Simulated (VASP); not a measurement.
SnO2, 6 atoms in the cell. It takes space group C222_1 (No. 20, orthorhombic). The conventional cell has a = 3.211 Å, b = 5.562 Å, c = 10.337 Å, α = 90.00°, β = 90.00°, γ = 90.00°. Sn (site symmetry 2) has 6 O at 2.11 to 2.12 Å within 2.8 Å. Within 2.8 Å of O (site symmetry 1) lie 3 Sn at 2.11 to 2.12 Å and 3 O at 2.75 Å.  This cell differs from its parent crystal: atoms displaced along a vibrational mode.

* Program: VASP 6.6.1
* Task: single point
* Functional: PBE
* Dispersion: D3(BJ)
* Potentials or basis: VASP PAW PBE potentials, release 64 (Sn_d, O)
* Cutoff: 520 eV
* k mesh: 12 × 12 × 4
* Occupations: gaussian, width 0.05 eV
* Spin: no spin polarisation
* Dipole correction: no
* Further INCAR settings: ALGO = Normal; EDIFF = 1e-06; NBANDS = 35

Potentials or basis: VASP PAW PBE potentials, release 64 (Sn_d, O).

The run is started by

```bash
$ cat potpaw_PBE.64/Sn_d/POTCAR potpaw_PBE.64/O/POTCAR > POTCAR
$ mpirun -np 1 vasp_std > vasp.out
```

Hardware: 1 thread of Intel(R) Xeon(R) Platinum 8488C (Sapphire Rapids) (shared host).

Q: Estimate the wall time of this run.

A: It took 3.1 min on 1 thread of Intel(R) Xeon(R) Platinum 8488C (Sapphire Rapids), on a shared host, peak memory 0.44 GiB. Counts: scf iterations 14, k points 129.
